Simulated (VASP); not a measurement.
A run of VASP 6.6.1 is set up as follows.

INCAR

```
PREC = Accurate
ENCUT = 600
EDIFF = 1E-7
ISMEAR = 0
SIGMA = 0.2
LREAL = F
LASPH = T
NELM = 200
ALGO = Normal
ISIF = 3
LWAVE = F
LCHARG = F
GGA = PE
IBRION = 2
NSW = 36
EDIFFG = -0.08
GGA_COMPAT = F
NELMIN = 4
LMAXMIX = 6
```

KPOINTS

```
regular mesh
0
Gamma
  6 6 2
```

POSCAR

```
Ho2O
1.0
    2.8395804200     -1.6422485700      0.0000000000
    2.8395804200      1.6422485700      0.0000000000
   -1.8995435300      0.0000000000     12.1699594900
Ho O
4 2
Direct
    0.8741063000      0.8741063000      0.6359474700
    0.7161492300      0.7161492300      0.1342732400
    0.1258937000      0.1258937000      0.3640525300
    0.2838507700      0.2838507700      0.8657267600
    0.4215499000      0.4215499000      0.2493167400
    0.5784501000      0.5784501000      0.7506832600
```

Potentials or basis: VASP PAW PBE potentials, release 64 (Ho_3, O), 4f in core.

Launch:

```bash
$ cat potpaw_PBE.64/Ho_3/POTCAR potpaw_PBE.64/O/POTCAR > POTCAR
$ mpirun -np 1 vasp_std > vasp.out
```

**Question.** Estimate the relaxed cell.

**Answer.** a = 3.488 Å, b = 3.488 Å, c = 11.614 Å, α = 98.58°, β = 98.58°, γ = 60.15°.

**Question.** What does it give for the space group after relaxing (to 0.1 Å)?

**Answer.** C2/m (No. 12).

**Question.** Estimate the band gap on the k mesh.

**Answer.** Zero (bands 24 and 25 overlap by 0.63 eV).

Final structure:
```cif
data_structure
_symmetry_space_group_name_H-M 'P 1'
_symmetry_Int_Tables_number 1
_cell_length_a 3.4876
_cell_length_b 3.4876
_cell_length_c 11.6142
_cell_angle_alpha 98.583
_cell_angle_beta 98.583
_cell_angle_gamma 60.151
_cell_volume 120.69
loop_
_atom_site_label
_atom_site_type_symbol
_atom_site_fract_x
_atom_site_fract_y
_atom_site_fract_z
_atom_site_occupancy
Ho1 Ho 0.87310 0.87310 0.63246 1
Ho2 Ho 0.71533 0.71533 0.13240 1
Ho3 Ho 0.12690 0.12690 0.36754 1
Ho4 Ho 0.28467 0.28467 0.86760 1
O1 O 0.42149 0.42149 0.24982 1
O2 O 0.57851 0.57851 0.75018 1
```

Caveat: the k points lie up to 0.35 Å⁻¹ apart in the final cell, too coarse for converged energies and pressures of a metal; spin-orbit coupling is left out, which moves the levels of the heavy elements; the 4f electrons are frozen in the core, so they carry no moment and show no levels; the run has no spin polarisation. Spin polarisation is off, so any magnetic state and its effect on volume and gap are missing.

Timing: the PBE cell relaxation behind this (6 atoms in its input) took 6.5 min of wall time on one MPI rank of Intel Xeon 6975P-C (Granite Rapids). The host was shared with other jobs.
